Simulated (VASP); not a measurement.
# ScH5 (R32) in VASP: single point with PBE

Aim: the single point of ScH5 with PBE.

Program: VASP 6.6.1. These are calculated values, not measurements. Logs are shortened: lines on timing, memory, paths and dates and some standing lists are left out, and cuts for length are marked.

**1. The cell of the first run**

Symmetry: R32, No. 155, trigonal system. Conventional cell: a = 3.659 Å, b = 3.659 Å, c = 9.441 Å, α = 90.00°, β = 90.00°, γ = 120.00°. Sc (site symmetry 32) has 12 H at 2.03 to 2.21 Å within 2.7 Å. H (site symmetry 2) has 4 H at 1.45 to 1.92 Å and 2 Sc at 2.03 Å within 2.1 Å. H (site symmetry 3) has 4 H at 1.45 to 1.87 Å within 1.9 Å.

**2. Single point, PBE**

INCAR reads:

```
PREC = Accurate ; ENCUT = 500
EDIFF = 1E-6 ; ISMEAR = 0
SIGMA = 0.02 ; LREAL = F
LASPH = T ; NELM = 120
ALGO = Normal ; ISIF = 2
LWAVE = F ; LCHARG = F
GGA = PE ; NBANDS = 17
GGA_COMPAT = F
```

KPOINTS reads:

```
Automatic mesh
0
Gamma
  12 12 12
```

POSCAR reads:

```
ScH5
1.0
    1.8296508902      1.0563494339      3.1468571873
   -1.8296508902      1.0563494339      3.1468571873
    0.0000000000     -2.1126988680      3.1468571872
Sc H
1 5
Direct
    0.5000000000      0.5000000000      0.5000000000
    0.3034892183      0.0000000000      0.6965107817
    0.6965107817      0.3034892183      0.0000000000
    0.0000000000      0.6965107817      0.3034892183
    0.0990891393      0.0990891393      0.0990891393
    0.9009108607      0.9009108607      0.9009108607
```

Potentials or basis: VASP PAW PBE potentials, release 64 (Sc_sv, H).

On the command line:

```
cat potpaw_PBE.64/Sc_sv/POTCAR potpaw_PBE.64/H/POTCAR > POTCAR
mpirun -np 1 vasp_std > vasp.out
```

OUTCAR:

```text
PREC = Accurate
   ENCUT = 500
   EDIFF = 1E-6
   ISMEAR = 0
   LREAL = F
   LASPH = T
   NELM = 120
   ISIF = 2
   GGA = PE

 ion  position               nearest neighbor table
   1  0.500  0.500  0.500-   3 2.03   3 2.03   2 2.03   4 2.03   2 2.03   4 2.03
   2  0.303  0.000  0.697-   1 2.03   1 2.03
   3  0.697  0.303  0.000-   1 2.03   1 2.03
   4  0.000  0.697  0.303-   1 2.03   1 2.03
   5  0.099  0.099  0.099-
   6  0.901  0.901  0.901-

  LATTYP: Found a trigonal (rhomboedric) cell.
 ALAT       =     3.7902779138
 COS(alpha) =     0.5339587605

  Lattice vectors:

 A1 = (   1.8296508902,   1.0563494339,   3.1468571873)
 A2 = (  -1.8296508902,   1.0563494339,   3.1468571873)
 A3 = (   0.0000000000,  -2.1126988680,   3.1468571872)

Analysis of symmetry for initial positions (statically):
=====================================================================
 Subroutine PRICEL returns:
 Original cell was already a primitive cell.

 Routine SETGRP: Setting up the symmetry group for a
 trigonal (rhombohedral) supercell.

 Subroutine GETGRP returns: Found  6 space group operations
 (whereof  6 operations were pure point group operations)
 out of a pool of 12 trial point group operations.

The static configuration has the point symmetry D_3 .

Analysis of symmetry for dynamics (positions and initial velocities):
=====================================================================
 Subroutine PRICEL returns:
 Original cell was already a primitive cell.

 Routine SETGRP: Setting up the symmetry group for a
 trigonal (rhombohedral) supercell.

 Subroutine GETGRP returns: Found  6 space group operations
 (whereof  6 operations were pure point group operations)
 out of a pool of 12 trial point group operations.

The dynamic configuration has the point symmetry D_3 .

 Subroutine INISYM returns: Found  6 space group operations
 (whereof  6 operations are pure point group operations),
 and found     1 'primitive' translations

----------------------------------------------------------------------------------------

                                     Primitive cell

  volume of cell :      36.4925

  direct lattice vectors                    reciprocal lattice vectors
     1.829650890  1.056349434  3.146857187     0.273276177  0.157776074  0.105925790
    -1.829650890  1.056349434  3.146857187    -0.273276177  0.157776074  0.105925790
     0.000000000 -2.112698868  3.146857187     0.000000000 -0.315552148  0.105925790

  length of vectors
     3.790277914  3.790277914  3.790277914     0.332856473  0.332856473  0.332856473

  position of ions in fractional coordinates (direct lattice)
     0.500000000  0.500000000  0.500000000
     0.303489218  0.000000000  0.696510782
     0.696510782  0.303489218  1.000000000
     0.000000000  0.696510782  0.303489218
     0.099089139  0.099089139  0.099089139
     0.900910861  0.900910861  0.900910861

  ion indices of the primitive-cell ions
   primitive index   ion index
                 1           1
                 2           2
                 3           3
                 4           4
                 5           5
                 6           6

----------------------------------------------------------------------------------------

 KPOINTS: Automatic mesh

Automatic generation of k-mesh.
 Grid dimensions read from file:
 generate k-points for:   12   12   12

 Generating k-lattice:

  Cartesian coordinates                     Fractional coordinates (reciprocal lattice)
     0.022773015  0.013148006  0.008827149     0.083333333  0.000000000 -0.000000000
    -0.022773015  0.013148006  0.008827149     0.000000000  0.083333333 -0.000000000
     0.000000000 -0.026296012  0.008827149    -0.000000000 -0.000000000  0.083333333

  Length of vectors
     0.027738039  0.027738039  0.027738039

  Shift w.r.t. Gamma in fractional coordinates (k-lattice)
     0.000000000  0.000000000  0.000000000

 Subroutine IBZKPT returns following result:
 ===========================================

 Found    189 irreducible k-points:

 Following reciprocal coordinates:
            Coordinates               Weight
  0.000000  0.000000  0.000000      1.000000
  0.083333 -0.000000  0.000000      6.000000
  0.166667 -0.000000  0.000000      6.000000
  0.250000 -0.000000  0.000000      6.000000
  0.333333 -0.000000  0.000000      6.000000
  0.416667 -0.000000  0.000000      6.000000
[... 16 lines left out ...]
  0.500000  0.166667  0.000000     12.000000
 -0.416667  0.166667 -0.000000     12.000000
 [... further k-points ...]
   k-points           NKPTS =    189   k-points in BZ     NKDIM =    189   number of bands    NBANDS=     17
   number of dos      NEDOS =    301   number of ions     NIONS =      6
   total plane-waves  NPLWV =  21952
   dimension x,y,z NGX =    28 NGY =   28 NGZ =   28
   dimension x,y,z NGXF=    56 NGYF=   56 NGZF=   56
   ions per type =               1   5
   NGX,Y,Z   is equivalent  to a cutoff of  12.28, 12.28, 12.28 a.u.
   NGXF,Y,Z  is equivalent  to a cutoff of  24.56, 24.56, 24.56 a.u.
 SYSTEM =  unknown system
   PREC   = accura    normal or accurate (medium, high low for compatibility)
   ISTART =      0    job   : 0-new  1-cont  2-samecut
   ICHARG =      2    charge: 1-file 2-atom 10-const
   ISPIN  =      1    spin polarized calculation?
   LNONCOLLINEAR =      F non collinear calculations
   LSORBIT =      F    spin-orbit coupling
   LASPH  =      T    aspherical Exc in radial PAW
   ENCUT  =  500.0 eV  36.75 Ry    6.06 a.u.   6.91  6.91  6.91*2*pi/ulx,y,z
   NELM   =    120;   NELMIN=  2; NELMDL= -5     # of ELM steps
   EDIFF  = 0.1E-05   stopping-criterion for ELM
   LREAL  =      F    real-space projection
   EDIFFG = 0.1E-04   stopping-criterion for IOM
   NSW    =      0    number of steps for IOM
   IBRION =     -1    ionic relax: 0-MD 1-quasi-New 2-CG
   NFREE  =      0    steps in history (QN), initial steepest desc. (CG)
   ISIF   =      2    stress and relaxation
   ISYM   =      2    0-nonsym 1-usesym 2-fastsym
   POTIM  = 0.5000    time-step for ionic-motion
   TEBEG  =    0.0;   TEEND  =   0.0 temperature during run
   PSTRESS=    0.0 pullay stress
   NELECT =      16.0000    total number of electrons
   NUPDOWN=      -1.0000    fix difference up-down
   EMIN   =  10.00;   EMAX   =-10.00  energy-range for DOS
   EFERMI =   0.00;   METHOD = LEGACY
   ISMEAR =     0;   SIGMA  =   0.02  broadening in eV -4-tet -1-fermi 0-gaus
   EFERMI_NEDOS =   21; number of points for ismear=-14 and -15
   IALGO  =     38    algorithm
   IMIX   =      4    mixing-type and parameters
     AMIX     =   0.40;   BMIX     =  1.00
     AMIX_MAG =   1.60;   BMIX_MAG =  1.00
  volume/ion in A,a.u.               =       6.08        41.04
  Fermi-wavevector in a.u.,A,eV,Ry     =   1.243694  2.350240 21.045140  1.546774
  Thomas-Fermi vector in A             =   2.377993
   LORBIT       =      0    0 simple, 1 ext, 2 COOP (PROOUT), +10 PAW based schemes
   GGA     = PE    functional components
   LHFCALC =     F    Hartree Fock is set to
   AEXX    =    0.0000 exact exchange contribution
   IVDW    =     0    specifies the selected vdW correction
   LEPSILON=     F    determine dielectric tensor
   LRPA    =     F    only Hartree local field effects (RPA)
 non-spin polarized calculation
 Gauss-broadening in eV      SIGMA  =   0.02
  energy-cutoff  :      500.00
  volume of cell :       36.49
 maximum number of plane-waves:       948
   NGX = 13   NGY = 13   NGZ = 13

 number of electron      16.0000005 magnetization

 Free energy of the ion-electron system (eV)
  ---------------------------------------------------
  ext. energy  EPLUGINS =         0.00000000
  ---------------------------------------------------
  free energy    TOTEN  =       -22.20295060 eV

  energy without entropy =      -22.20295060  energy(sigma->0) =      -22.20295060

 E-fermi :   2.6694     XC(G=0): -10.5196

 val. band max:        2.4552714725   @ k =   0.0833  -0.0000   0.0000
 cond. band min:       2.7690395159   @ k =  -0.0833   0.0833   0.0000
 fundamental gap:      0.3137680434
 Fermi energy:         2.6694203472

 k-point     1 :       0.0000    0.0000    0.0000
  band No.  band energies     occupation
      1     -46.1675      2.00000
      2     -24.7720      2.00000
      3     -24.7720      2.00000
      4     -24.7170      2.00000
      5      -7.9416      2.00000
      6       2.2340      2.00000
[... 9 lines left out ...]
     16      12.0796      0.00000
     17      15.8833      0.00000

 k-point     2 :       0.0833   -0.0000    0.0000
  band No.  band energies     occupation
      1     -46.1665      2.00000
      2     -24.7821      2.00000
      3     -24.7733      2.00000
      4     -24.7188      2.00000
      5      -7.8304      2.00000
      6       1.8647      2.00000
[... 9 lines left out ...]
     16      12.4064      0.00000
     17      15.4125      0.00000

 k-point     3 :       0.1667   -0.0000    0.0000
  band No.  band energies     occupation
      1     -46.1639      2.00000
      2     -24.8101      2.00000
      3     -24.7770      2.00000
      4     -24.7231      2.00000
      5      -7.5045      2.00000
      6       1.1232      2.00000
[... 9 lines left out ...]
     16      12.9650      0.00000
     17      14.9649      0.00000

 k-point     4 :       0.2500   -0.0000    0.0000
  band No.  band energies     occupation
      1     -46.1603      2.00000
      2     -24.8487      2.00000
      3     -24.7819      2.00000
      4     -24.7281      2.00000
      5      -6.9886      2.00000
      6       0.0391      2.00000
[... 9 lines left out ...]
     16      13.8784      0.00000
     17      14.5974      0.00000
[... 343 lines left out ...]
      1     -46.1541      2.00000
      2     -24.8876      2.00000
      3     -24.8051      2.00000
      4     -24.7495      2.00000
      5      -5.9264      2.00000
      6      -1.2760      2.00000
[... 9 lines left out ...]
     16      12.6701      0.00000
     17      14.5091      0.00000

 k-point    23 :       0.5000    0.1667    0.0000
  band No.  band energies     occupation
      1     -46.1521      2.00000
      2     -24.9060      2.00000
      3     -24.8119      2.00000
      4     -24.7491      2.00000
      5      -5.3932      2.00000
      6      -2.0024      2.00000
[... 9 lines left out ...]
     16      12.8401      0.00000
     17      15.2066      0.00000

 k-point    24 :      -0.4167    0.1667   -0.0000
  band No.  band energies     occupation
      1     -46.1518      2.00000
      2     -24.9099      2.00000
      3     -24.8153      2.00000
      4     -24.7457      2.00000
      5      -5.2598      2.00000
      6      -2.1737      2.00000
[... 9 lines left out ...]
     16      13.0163      0.00000
     17      15.5062      0.00000

 [... further k-points ...]

------------------------ aborting loop because EDIFF is reached ----------------------------------------

  FORCE on cell =-STRESS in cart. coord.  units (eV):
  Direction    XX          YY          ZZ          XY          YZ          ZX
  --------------------------------------------------------------------------------------
  -------------------------------------------------------------------------------------
  Total       -0.0237566     -0.0237566     -0.0018077      0.0000000     -0.0000000     -0.0000000
  in kB       -1.0430141     -1.0430141     -0.0793650      0.0000000     -0.0000000     -0.0000000
  external PRESSURE =      -0.7217977 kB  Pullay stress =       0.0000000 kB

 VOLUME and BASIS-vectors are now :
 -----------------------------------------------------------------------------
  energy-cutoff  :      500.00
  volume of cell :       36.49
      direct lattice vectors                 reciprocal lattice vectors
     1.829650890  1.056349434  3.146857187     0.273276177  0.157776074  0.105925790
    -1.829650890  1.056349434  3.146857187    -0.273276177  0.157776074  0.105925790
     0.000000000 -2.112698868  3.146857187     0.000000000 -0.315552148  0.105925790

 POSITION                                       TOTAL-FORCE (eV/Angst)
 -----------------------------------------------------------------------------------
      0.00000     -0.00000      4.72029        -0.000000      0.000000     -0.000000
      0.55528     -1.15093      3.14686         0.000310      0.000538      0.000000
      0.71909      1.05635      3.14686        -0.000621      0.000000     -0.000000
     -1.27437      0.09458      3.14686         0.000310     -0.000538     -0.000000
      0.00000     -0.00000      0.93546        -0.000000     -0.000000      0.002012
      0.00000     -0.00000      8.50511        -0.000000      0.000000     -0.002012
 -----------------------------------------------------------------------------------
    total drift:                                0.000000     -0.000000      0.000000

  FREE ENERGIE OF THE ION-ELECTRON SYSTEM (eV)
  ---------------------------------------------------
  free  energy   TOTEN  =       -22.2029505976 eV

  energy  without entropy=      -22.2029505976  energy(sigma->0) =      -22.20295060
```

It took 2.1 min on 1 thread of Intel Xeon (Emerald Rapids), shared host; peak memory 0.23 GiB.

Results:

```
Free energy            : -22.2030 eV
Pressure               : -0.1 GPa
Band gap on the k mesh : 0.31 eV (least direct gap 0.38 eV)
```

Forces on the atoms (eV/Å):
```
Sc   0.000  0.000  0.000
H    0.000  0.001  0.000
H   -0.001  0.000  0.000
H    0.000 -0.001  0.000
H    0.000  0.000  0.002
H    0.000  0.000 -0.002
```
